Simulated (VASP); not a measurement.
Write the native input for VASP 6.6.1 that does the following.

- Task: single point
- Functional: r2SCAN
- Dispersion: D3(BJ)
- Potentials or basis: VASP PAW PBE potentials, release 64 (Ce, O, V_sv)
- Cutoff: 800 eV
- k mesh: 5 × 5 × 5
- Occupations: fermi-dirac, width 0.1 eV
- Spin: no spin polarisation
- Dipole correction: no
- Further INCAR settings: ALGO = Normal; EDIFF = 1e-06; NBANDS = 40

Ce2VO4:

```
Ce O V
1.0
     0.00000    3.84373    0.00000
     3.84373    0.00000    0.00000
     1.92186    1.92186   -6.13465
Ce O V
2 4 1
Direct
  0.35600 0.35600 0.28800
  0.64400 0.64400 0.71200
  0.50000 0.00000 0.00000
  0.00000 0.50000 0.00000
  0.16600 0.16600 0.66800
  0.83400 0.83400 0.33200
  0.00000 0.00000 0.00000
```

These files were run (other wordings do the same):

POSCAR

```
Ce2VO4
1.0
    0.0000000000      3.8437309900      0.0000000000
    3.8437309900      0.0000000000      0.0000000000
    1.9218649900      1.9218649900     -6.1346546900
Ce O V
2 4 1
Direct
    0.3560000000      0.3560000000      0.2880000000
    0.6440000000      0.6440000000      0.7120000000
    0.5000000000      0.0000000000      0.0000000000
    0.0000000000      0.5000000000      0.0000000000
    0.1660000000      0.1660000000      0.6680000000
    0.8340000000      0.8340000000      0.3320000000
    0.0000000000      0.0000000000      0.0000000000
```

INCAR.step1

```
ALGO = Normal
EDIFF = 1E-5
ENCUT = 800
GGA = PE
GGA_COMPAT = F
ISMEAR = -1
LASPH = T
LCHARG = F
LMAXMIX = 6
LREAL = F
LWAVE = T
NBANDS = 40
NELM = 200
PREC = Accurate
SIGMA = 0.1
```

INCAR.step2

```
ALGO = Normal
EDIFF = 1E-6
ENCUT = 800
GGA_COMPAT = F
ISIF = 2
ISMEAR = -1
ISTART = 1
IVDW = 12
LASPH = T
LCHARG = F
LMAXMIX = 6
LMIXTAU = T
LREAL = F
LWAVE = F
METAGGA = R2SCAN
NBANDS = 40
NELM = 200
PREC = Accurate
SIGMA = 0.1
VDW_A1 = 0.49484001
VDW_A2 = 5.73083694
VDW_S6 = 1.0
VDW_S8 = 0.78981345
```

KPOINTS

```
k-points
0
Gamma
  5 5 5
```

Potentials or basis: VASP PAW PBE potentials, release 64 (Ce, O, V_sv).

The run is started by

```bash
$ cat potpaw_PBE.64/Ce/POTCAR potpaw_PBE.64/O/POTCAR potpaw_PBE.64/V_sv/POTCAR > POTCAR
$ cp INCAR.step1 INCAR
$ mpirun -np 1 vasp_std > vasp.out
$ cp INCAR.step2 INCAR
$ mpirun -np 1 vasp_std > vasp.out
```

It gave:

```json
{
 "Pressure": "-4.8 GPa",
 "Largest force": "0.833 eV/Å",
 "Band gap on the k mesh": "zero (an odd number of electrons rules out a gap without spin polarisation)",
 "Dispersion energy per atom": "-0.144 eV"
}
```

Caveat: the cell stands under tension; the PAW data sets were made with another functional, which shifts forces and pressure a little; spin-orbit coupling is left out, which moves the levels of the heavy elements; an odd number of electrons without spin polarisation forces a metal; a magnetic or distorted state may lie lower; the run has no spin polarisation; semilocal functionals describe open f shells poorly, which spoils levels, moments and volumes.

Wall time 11 min on 1 thread of Intel Xeon 8259CL, on a shared host, peak memory 0.4 GiB.
